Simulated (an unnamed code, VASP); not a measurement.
Two plane-wave programs on BaZrO3

```xyz
5
Lattice="4.0792 0.0000 0.0000 0.0000 4.0792 0.0000 0.0000 0.0000 4.0792" Properties=species:S:1:pos:R:3 pbc="T T T"
Ba    0.0000    0.0000    0.0000
Zr    2.0396    2.0396    2.0396
O     2.0396    2.0396    0.0000
O     2.0396    0.0000    2.0396
O     0.0000    2.0396    2.0396
```

Change from the starting cell: hydrostatic strain -3.0%.

Alike in both runs: task single point; functional r2SCAN; k mesh 6 × 6 × 6; no spin polarisation.

|  | VASP | unnamed code |
| --- | --- | --- |
| version | VASP 6.6.1 | unnamed code |
| potentials or method | VASP PAW PBE potentials, release 64 (Ba_sv, Zr_sv, O) | plane waves, PAW |
| plane-wave cutoff (eV) | 520 | 500 |
| occupations | gaussian, width 0.01 eV | fixed |
| valence electrons in the cell | 40 | 40 |

The unnamed code gave:

```
gap on the k mesh at the Fermi level (eV) : 3.96
pressure (GPa)                            : 18.2
```

Task: Which values does VASP return?

Result: gap on the k mesh at the Fermi level (eV): 3.89; pressure (GPa): 19.7.

VASP's potentials were made for PBE, not for r2SCAN.

Spin-orbit coupling is off throughout.

Time and hardware:

- unnamed code: 2.5 s of wall time on 2 threads of an AMD EPYC 7R13 (Zen 3), started by `dft run input.yaml --threads 2 --pin off --max-ram 20275MiB --backend cpu --events-out ev --progress --plain --runs-dir out`.

Each run was timed once on a shared host, so it is rough. A run may also have computed things that aren't shown. The unnamed code was a development build.
